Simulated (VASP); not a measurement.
Wanted: the native input for a VASP 6.6.1 run.

| Quantity | Value |
| --- | --- |
| Task | single point |
| Functional | PBE |
| Potentials or basis | VASP PAW PBE potentials, release 64 (Si) |
| Cutoff | 400 eV |
| k mesh | 2 × 2 × 2 |
| Occupations | gaussian, width 0.02 eV |
| Spin | no spin polarisation |
| Dipole correction | no |
| Further INCAR settings | ALGO = Normal; EDIFF = 1e-06; NBANDS = 48 |

The structure of Si (a cell with a defect) lies in POSCAR:

```
Si
1.0
    0.0000000000      5.4300000000      5.4300000000
    5.4300000000      0.0000000000      5.4300000000
    5.4300000000      5.4300000000      0.0000000000
Si
17
Direct
   -0.0043719153     -0.0020872007      0.0127619705
    0.1169931860      0.1193795580      0.1484848987
    0.0143604052      0.0164845304      0.5160911602
    0.1382413444      0.1404186924      0.6404888582
   -0.0138278085      0.5062716390      0.0058093923
    0.1177001842      0.6261655617      0.1260550645
   -0.0040109576      0.5127741252      0.4978282689
    0.1173733886      0.6488477901      0.6189232965
    0.5040107735     -0.0115778085      0.0057599448
    0.6238974217      0.1199593002      0.1260119705
    0.5105882136     -0.0017988950      0.4977550645
    0.6467354512      0.1195956722      0.6187582873
    0.4913755985      0.4936487109     -0.0066534991
    0.6160639963      0.6182910681      0.1178886740
    0.5041756906      0.5063861878      0.4879616943
    0.6241755985      0.6264006446      0.6196623389
    0.2696908840      0.2717061694      0.7714870166
```

The input as run:

INCAR

```
  PREC = Accurate
  ENCUT = 400
  EDIFF = 1E-6
  ISMEAR = 0
  SIGMA = 0.02
  LREAL = F
  LASPH = T
  NELM = 120
  ALGO = Normal
  ISIF = 2
  LWAVE = F
  LCHARG = T
  GGA = PE
  LELF = T
  LVHAR = T
  NBANDS = 48
  GGA_COMPAT = F
```

KPOINTS

```
regular mesh
0
Gamma
  2 2 2
```

Potentials or basis: VASP PAW PBE potentials, release 64 (Si).

The run is started by

```sh
$ cat potpaw_PBE.64/Si/POTCAR > POTCAR
$ mpirun -np 1 vasp_std > vasp.out
```

Results of the run:

* Pressure: 5.0 GPa
* Largest force: 0.365 eV/Å
* Band gap on the k mesh: zero (bands 34 and 35 overlap by 0.12 eV)

Caveat: the k points lie up to 0.50 Å⁻¹ apart.

Run time: 2.7 min on 1 thread of Intel(R) Xeon(R) Processor (Emerald Rapids), on a shared host, peak memory 0.34 GiB.
